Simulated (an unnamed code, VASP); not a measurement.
## Cu3N in VASP and in the unnamed code

```
Cu N
1.0
     3.71865    0.00000    0.00000
     0.00000    3.71865    0.00000
     0.00000    0.00000    3.71865
Cu N
3 1
Direct
  0.50000 0.00000 0.00000
  0.00000 0.50000 0.00000
  0.00000 0.00000 0.50000
  0.00000 0.00000 0.00000
```

Alike in both runs: functional LDA; k mesh 8 × 8 × 8; occupations fermi-dirac, width 0.1 eV; no spin polarisation.

The unnamed code relaxed the structure, and its values are those at the end. VASP's run is a single point on that final structure, the one shown.

|  | VASP | unnamed code |
| --- | --- | --- |
| version | VASP 6.6.1 | unnamed code |
| potentials or method | VASP PAW LDA potentials, release 64 (Cu, N), cutoff 600 eV | PAW plane waves |
| valence electrons in the cell | 38 | 62 |

|  | VASP | unnamed code | unnamed code less VASP |
| --- | --- | --- | --- |
| gap on the k mesh at the Fermi level (eV) | none | none | - |
| pressure (GPa) | 1.2 | 0.0 | -1.17 |

LDA's correlation is that of Perdew and Zunger in VASP and of Perdew and Wang (1992) in the unnamed code. A gap of «none» marks a metal or a gap that the smearing closes. VASP's potentials hold 38 valence electrons a cell and the unnamed code's 62, so a difference there can come from the potentials and not from the codes.

Run times:

- unnamed code: 17 s of wall time on 2 threads of an Intel Xeon Platinum 8375C (Ice Lake), started by `dft run input.yaml --threads 2 --pin off --max-ram 5632MiB --backend cpu --events-out ev --progress --plain --runs-dir out`.

Each run was timed once on a shared host, so it is rough. The unnamed code's time covers its whole relaxation, of 7 steps. The unnamed code was a development build.
